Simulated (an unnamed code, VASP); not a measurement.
## CrSO in VASP and in the unnamed code

INCAR

```
SYSTEM = CrSO
ALGO = Normal ; DIPOL = 0.5 0.5 0.310
EDIFF = 1E-6 ; ENCUT = 520
GGA = PE ; IDIPOL = 3
ISIF = 2 ; ISMEAR = -1
LASPH = .TRUE. ; LCHARG = .FALSE.
LDIPOL = .TRUE. ; LREAL = .FALSE.
LWAVE = .FALSE. ; NBANDS = 19
NELM = 80 ; PREC = Accurate
SIGMA = 0.02
```

KPOINTS

```
k-points
0
G
  12 12 1
  0 0 0
```

The input POSCAR:

```
CrSO
1.0
    2.9244208920      0.0000000000      0.0000000000
   -1.4622104460      2.5326227839      0.0000000000
    0.0000000000      0.0000000000     29.0441106616
Cr O S
1 1 1
Direct
    0.0000000000      0.0000000000      0.3176355729
    0.3333333333      0.6666666667      0.3480537198
    0.6666666667      0.3333333333      0.2639311839
```

Input for the unnamed code:

```yaml
crystal:
  lattice:
    - [2.924420892, 0.0, 0.0]
    - [-1.462210446, 2.5326227839, 0.0]
    - [0.0, 0.0, 29.0441106616]
  atoms:
    - { symbol: Cr, position: [0.0, 0.0, 0.3176355729] }
    - { symbol: O, position: [0.3333333333, 0.6666666667, 0.3480537198] }
    - { symbol: S, position: [0.6666666667, 0.3333333333, 0.2639311839] }
  periodic: [true, true, false]
kpoints:
  mp_grid: { grid: [12, 12, 1] }
  band_path:
    path:
      - [0, 0, 0]
      - [0.5, 0, 0]
      - [0.3333333333333, 0.3333333333333, 0]
      - [0, 0, 0]
    npoints: 10
hamiltonian:
  xc: pbe
scf:
  occupations: { method: fermi_dirac, width: 0.02 }
  n_extra_bands: 4
output:
  forces: true
  stress: true
  eigenvalues: true
```

Alike in both runs: task single point; functional PBE; k mesh 12 × 12 × 1; occupations fermi-dirac, width 0.02 eV; no spin polarisation.

```csv
,VASP,unnamed code
version,VASP 6.6.1,unnamed code
potentials or method,"VASP PAW PBE potentials, release 64 (Cr_pv, O, S)","plane waves, PAW"
plane-wave cutoff (eV),520,420
valence electrons in the cell,24,26
```

|  | VASP | unnamed code | unnamed code less VASP |
| --- | --- | --- | --- |
| rms of the force components (eV/Å) | 0.190 | 0.181 | -0.0092 |

Atom by atom the forces differ by 0.022 eV/Å (rms over components). The functional is the same, so the differences come from potentials, cutoffs and numerics. VASP's potentials hold 24 valence electrons a cell and the unnamed code's 26, so a difference there can come from the potentials and not from the codes.

Time and hardware:

|  | VASP | unnamed code |
| --- | --- | --- |
| wall time | not given | 3.4 s |
| run on | 1 core | 4 threads |
| processor | Intel Xeon Platinum 8259CL (Skylake/Cascade Lake) | Arm Neoverse V2 |
| launch command | `mpirun -np 1 vasp_std > vasp.out` | `dft run input.yaml --threads 4 --pin off --max-ram 5529MiB --backend cpu --events-out ev --progress --plain --runs-dir out` |

Each run was timed once on a host shared with other jobs, which can slow it. A time includes anything else that the run computed. The unnamed code was a development build. These times show the scale of the cost.
